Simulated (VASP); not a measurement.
Runs of VASP 6.6.1 on C. The structure is that of space group P6_3/mmc (No. 194), or close to it. The cells are those of the table. 

| level | cell | cutoff (eV) | gap on the mesh (eV) | pressure (GPa) |
| --- | --- | --- | --- | --- |
| PBEsol+D3(BJ) | a = 2.358, b = 2.358, c = 6.465 Å, angles 90.0, 90.0, 120.0°, 4 atoms | 520 | none | 46.4 |
| PBEsol+D3(BJ) | a = 2.377, b = 2.377, c = 6.362 Å, angles 90.0, 90.0, 120.0°, 4 atoms | 520 | none | 37.6 |
| PBEsol+D3(BJ) | a = 2.283, b = 2.283, c = 6.895 Å, angles 90.0, 90.0, 120.0°, 4 atoms | 520 | none | (b) |
| PBEsol+D3(BJ) | a = 2.415, b = 2.415, c = 6.161 Å, angles 90.0, 90.0, 120.0°, 4 atoms | 520 | none | 20.3 |
| PBEsol+D3(BJ) | a = 2.396, b = 2.396, c = 6.261 Å, angles 90.0, 90.0, 120.0°, 4 atoms | 520 | none | 28.8 |
| PBEsol+D3(BJ) | a = 2.301, b = 2.301, c = 6.785 Å, angles 90.0, 90.0, 120.0°, 4 atoms | 520 | none | 73.6 |
| PBEsol+D3(BJ) | a = 2.320, b = 2.320, c = 6.677 Å, angles 90.0, 90.0, 120.0°, 4 atoms | 520 | none | 64.4 |
| revPBE+D3(BJ) | a = 2.476, b = 2.476, c = 6.019 Å, angles 90.0, 90.0, 120.0°, 4 atoms | 600 | none | (a) |

Alike in all rows: task single point; potentials or basis VASP PAW PBE potentials, release 64 (C); no spin polarisation; k mesh 21 × 21 × 8; smearing gaussian 0.15 eV.

Problem. Fill in the values left out.

Solution. (a) -0.7; (b) 83.2.

Caveats: the PAW data sets were made with another functional, which shifts forces and pressure a little; the stress differs along the axes, from 0 to 69 GPa (at least some runs); the stress differs along the axes, from 1 to 56 GPa (at least some runs); the stress differs along the axes, from -2 to 126 GPa (at least some runs); the stress differs along the axes, from 3 to 29 GPa (at least some runs); the stress differs along the axes, from 2 to 42 GPa (at least some runs); the stress differs along the axes, from -1 to 111 GPa (at least some runs).

A gap of «none» marks levels without a gap at the run's occupations.

Wall times with 4 atoms in the input: PBEsol+D3(BJ) single point (7 runs), 68 s to 1.7 min each on one MPI rank of AMD EPYC 7R13 (Zen 3); revPBE+D3(BJ) single point, 2.5 min on one MPI rank of virtual AMD Turin. Launch command: `mpirun -np 1 vasp_std > vasp.out`. This isn't a like-for-like benchmark. The hosts were shared, so the times are rough.
